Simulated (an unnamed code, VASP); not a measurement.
Zr2Ge: VASP beside the unnamed code

The input INCAR:

```
PREC     = Accurate       # precision mode
ENCUT    = 620            # plane-wave cutoff, eV
EDIFF    = 1E-7           # SCF threshold, eV
ISMEAR   = 0              # smearing method
SIGMA    = 0.1            # smearing width, eV
LREAL    = F              # projectors in reciprocal space
LASPH    = T              # aspherical terms in the spheres
NELM     = 300            # most SCF steps
ALGO     = All            # electronic algorithm
ISIF     = 3              # what is computed and relaxed
LWAVE    = F              # write WAVECAR
LCHARG   = F              # write CHGCAR
GGA      = PE             # functional
IBRION   = 2              # ionic algorithm
NSW      = 90             # ionic steps
EDIFFG   = -0.04          # ionic threshold
GGA_COMPAT= F            
NELMIN   = 4            
ISEARCH  = 1            
KPAR     = 4
```

The input KPOINTS:

```
regular mesh
0
Gamma
  4 4 4
```

POSCAR

```
Zr2Ge
1.0
    0.0000000000      3.7004145513      3.7004145513
    3.7004145513      0.0000000000      3.7004145513
    3.7004145513      3.7004145513      0.0000000000
Zr Ge
4 2
Direct
    0.6250000000      0.6250000000      0.6250000000
    0.1250000000      0.6250000000      0.6250000000
    0.6250000000      0.6250000000      0.1250000000
    0.6250000000      0.1250000000      0.6250000000
    0.0000000000      0.0000000000      0.0000000000
    0.2500000000      0.2500000000      0.2500000000
```

Input for the unnamed code:

```yaml
crystal:
  lattice:
    - [0.0, 3.7004145513, 3.7004145513]
    - [3.7004145513, 0.0, 3.7004145513]
    - [3.7004145513, 3.7004145513, 0.0]
  atoms:
    - { symbol: Zr, position: [0.625, 0.625, 0.625] }
    - { symbol: Zr, position: [0.125, 0.625, 0.625] }
    - { symbol: Zr, position: [0.625, 0.625, 0.125] }
    - { symbol: Zr, position: [0.625, 0.125, 0.625] }
    - { symbol: Ge, position: [0.0, 0.0, 0.0] }
    - { symbol: Ge, position: [0.25, 0.25, 0.25] }
basis:
  ecutwfc: 420
kpoints:
  mp_grid: { grid: [4, 4, 4] }
hamiltonian:
  xc: pbe
scf:
  occupations: { method: gaussian, width: 0.1 }
  lower_state_search: "off"
output:
  forces: true
  stress: true
  eigenvalues: true
relax:
  adjacent_minimum: "off"
  f_tol: 0.04
  max_steps: 70
  cell: { stress_tol: 0.4 }
```

Alike in both runs: task relaxation of cell and atoms; functional PBE; k mesh 4 × 4 × 4; occupations gaussian, width 0.1 eV; no spin polarisation.

|  | VASP | unnamed code |
| --- | --- | --- |
| version | VASP 6.6.1 | unnamed code |
| potentials or method | VASP PAW PBE potentials, release 64 (Zr_sv, Ge_d) | scalar-relativistic, plane waves, PAW |
| plane-wave cutoff (eV) | 620 | 420 |
| valence electrons in the cell | 76 | 76 |

```tsv
	VASP	unnamed code	unnamed code less VASP
gap on the k mesh at the Fermi level, each at its own relaxed structure (eV)	none	none	-
relaxed volume (Å³/atom)	21.35	21.36	+0.007
relaxed length of the cell vector where the two differ most in proportion (Å)	5.658	5.659	+0.0006
```

A gap of «none» marks a metal or a gap that the smearing closes.

The k mesh is coarse, so the values compare programs but aren't converged. Noted on VASP's run: the volume moved by over 15 %.

Cost of the runs:

- unnamed code: 9.8 s of wall time on 1 thread of an Intel Xeon 6975P-C (Granite Rapids), started by `dft run input.yaml --threads 1 --pin off --max-ram 2560MiB --backend cpu --events-out ev --progress --plain --runs-dir out`.

Each time is that of a single run on a host shared with other jobs, which can slow it. The unnamed code's time covers its whole relaxation, of 5 steps. The unnamed code was a development build. These times show the scale of the cost.
